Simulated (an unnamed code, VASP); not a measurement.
# Lu in VASP and in the unnamed code

INCAR

```
PREC     = Accurate       # precision mode
ENCUT    = 520            # plane-wave cutoff, eV
EDIFF    = 1E-6           # SCF threshold, eV
ISMEAR   = -1             # smearing method
SIGMA    = 0.1            # smearing width, eV
LREAL    = False          # projectors in reciprocal space
LASPH    = True           # aspherical terms in the spheres
NELM     = 80             # most SCF steps
ALGO     = Normal         # electronic algorithm
ISIF     = 2              # what is computed and relaxed
LWAVE    = False          # write WAVECAR
LCHARG   = False          # write CHGCAR
GGA      = CA             # functional
NBANDS   = 18             # bands
```

Contents of KPOINTS:

```
regular mesh
0
Gamma
  14 14 14
```

Contents of POSCAR:

```
Lu
1.0
   -1.4129347994      1.4129347994      1.4129347994
    1.4129347994     -1.4129347994      1.4129347994
    1.4129347994      1.4129347994     -1.4129347994
Lu
1
Direct
    0.0000000000      0.0000000000      0.0000000000
```

Input for the unnamed code:

```yaml
crystal:
  lattice:
    - [-1.4129347994, 1.4129347994, 1.4129347994]
    - [1.4129347994, -1.4129347994, 1.4129347994]
    - [1.4129347994, 1.4129347994, -1.4129347994]
  atoms:
    - { symbol: Lu, position: [0.0, 0.0, 0.0] }
kpoints:
  mp_grid: { grid: [14, 14, 14] }
scf:
  occupations: { method: fermi_dirac, width: 0.1 }
hamiltonian:
  xc: lda
  pseudopotentials: { kind: all_electron, datasets: crystal }
output:
  forces: true
  stress: true
  eigenvalues: true
```

Change from the starting cell: volume scaled by 0.43, crystal datasets.

Alike in both runs: task single point; functional LDA; k mesh 14 × 14 × 14; occupations fermi-dirac, width 0.1 eV; no spin polarisation.

```csv
,VASP,unnamed code
version,VASP 6.6.1,unnamed code
potentials or method,"VASP PAW PBE potentials, release 64 (Lu), cutoff 520 eV","all-electron PAW with datasets made for the crystal, scalar-relativistic"
```

The unnamed code gave:

```
pressure (GPa) : 188.5
```

Q: Estimate VASP's values.

A: Pressure (GPa): 194.1.

VASP's potentials were made for PBE, not for LDA. LDA's correlation is that of Perdew and Zunger in VASP and of Perdew and Wang (1992) in the unnamed code. Both programs put the cell under a high pressure, so it lies far from rest at this level. The unnamed code ran all-electron here, and VASP with PAW potentials.

Spin-orbit coupling is off throughout. Noted on VASP's run: the cell as given lies far from equilibrium.

Time and hardware:

- unnamed code: 8.4 s of wall time on 1 thread of an Arm Neoverse V2, started by `dft run input.yaml --threads 1 --pin off --max-ram 2048MiB --backend cpu --events-out ev --progress --plain --runs-dir out`.

Each run was timed once on a host shared with other jobs, which can slow it. A time includes anything else that the run computed. The unnamed code was a development build. These times show the scale of the cost.
